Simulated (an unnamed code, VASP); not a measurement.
# One calculation of Pb, two programs

```
Pb
1.0
     0.00000    2.52023    2.52023
     2.52023    0.00000    2.52023
     2.52023    2.52023    0.00000
Pb
1
Direct
  0.00000 0.00000 0.00000
```

Alike in both runs: functional PBE; k mesh 14 × 14 × 14; occupations gaussian, width 0.1 eV; no spin polarisation.

The unnamed code relaxed the structure, and its values are those at the end. VASP's run is a single point on that final structure, the one shown.

```csv
,VASP,unnamed code
version,VASP 6.6.1,unnamed code
potentials or method,"VASP PAW PBE potentials, release 64 (Pb_d)","scalar-relativistic, plane waves, PAW"
plane-wave cutoff (eV),520,420
valence electrons in the cell,14,14
```

```tsv
	VASP	unnamed code	unnamed code less VASP
gap on the k mesh at the Fermi level (eV)	none	none	-
pressure (GPa)	0.0	0.0	+0.01
```

A gap of «none» marks a metal or a gap that the smearing closes. The functional is the same, so the differences come from potentials, cutoffs and numerics.

Spin-orbit coupling is off throughout.

How long it took:

|  | unnamed code | VASP |
| --- | --- | --- |
| wall time | 12 s | not given |
| run on | 1 thread | 1 core |
| processor | Arm Neoverse N1 | Intel Xeon Platinum 8259CL (Skylake/Cascade Lake) |
| launch command | `dft run input.yaml --threads 1 --pin off --max-ram 1331MiB --backend cpu --events-out ev --progress --plain --runs-dir out` | `mpirun -np 1 vasp_std > vasp.out` |

Each time is that of a single run on a host shared with other jobs, which can slow it. The unnamed code's time covers its whole relaxation, of 3 steps. The unnamed code was a development build. These times show the scale of the cost.
